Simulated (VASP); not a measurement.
A run of VASP 6.6.1:

Contents of INCAR:

```
  ALGO = Normal
  EDIFF = 1E-6
  ENCUT = 520
  GGA = PE
  GGA_COMPAT = F
  ISIF = 2
  ISMEAR = 0
  LASPH = T
  LCHARG = T
  LELF = T
  LREAL = Auto
  LVHAR = T
  LWAVE = F
  NBANDS = 89
  NELECT = 136.0
  NELM = 120
  PREC = Accurate
  SIGMA = 0.01
```

The input KPOINTS:

```
Automatic mesh
0
Gamma
  1 1 1
  0.25 0.25 0.25
```

POSCAR

```
Al16N16O
1.0
    6.2604124020      0.0000000589      0.0000000000
   -3.1302062520      5.4216761488      0.0000000000
    0.0000000000      0.0000000000     10.0361163400
Al N O
16 16 1
Direct
    0.3115944692      0.1552918718      0.2560295333
    0.1637262078      0.3237244966      0.4966937392
    0.3345772570      0.1658671835      0.7507344566
    0.1697135855      0.3380238007      0.9967532981
    0.3346393143      0.6665608439      0.2443553445
    0.1658272472      0.8355779538      0.4980776757
    0.3356033112      0.6659806200      0.7445885630
    0.1698699002      0.8316567402      0.9972340498
    0.8456868548      0.1554639152      0.2550329876
    0.6681176249      0.3330615711      0.5145470414
    0.8351491090      0.1659115367      0.7506450413
    0.6676999613      0.3336670351      1.0085668743
    0.8457520396      0.6893780033      0.2560253028
    0.6781282061      0.8378810774      0.4964477859
    0.8355956997      0.6667433552      0.7506178356
    0.6634256398      0.8315315209      0.9966935905
    0.3533171296      0.1760792013      0.4571206886
    0.1796932085      0.3522234907      0.1778282341
    0.3336748805      0.1683398519      0.9390345269
    0.1687398491      0.3305041510      0.6903083169
    0.3346280558      0.6668962645      0.4394187360
    0.1772170026      0.8234776192      0.1793940121
    0.3332511830      0.6681914309      0.9297675336
    0.1697361276      0.8318566789      0.6911174002
    0.8247279052      0.1772161816      0.4552097451
    0.6693578889      0.3319134240      0.1965901778
    0.8327162284      0.1683260624      0.9385036669
    0.6693755373      0.3317621622      0.7018511448
    0.8251310988      0.6477722152      0.4571034574
    0.6488661722      0.8217124147      0.1777445100
    0.8332651320      0.6676396517      0.9388952786
    0.6708419295      0.8322467384      0.6901268353
    0.0000566921      0.0007918811      0.3215522448
```

Potentials or basis: VASP PAW PBE potentials, release 64 (Al, N, O).

Launch:

```console
$ cat potpaw_PBE.64/Al/POTCAR potpaw_PBE.64/N/POTCAR potpaw_PBE.64/O/POTCAR > POTCAR
$ mpirun -np 1 vasp_std > vasp.out
```

Hardware: 1 thread of Intel(R) Xeon(R) Processor (Emerald Rapids) (shared host).

Estimate the wall time of this run.

It took 13 min on 1 thread of Intel(R) Xeon(R) Processor (Emerald Rapids) (shared host), peak memory 0.49 GiB. Counts: scf iterations 18, k points 6.
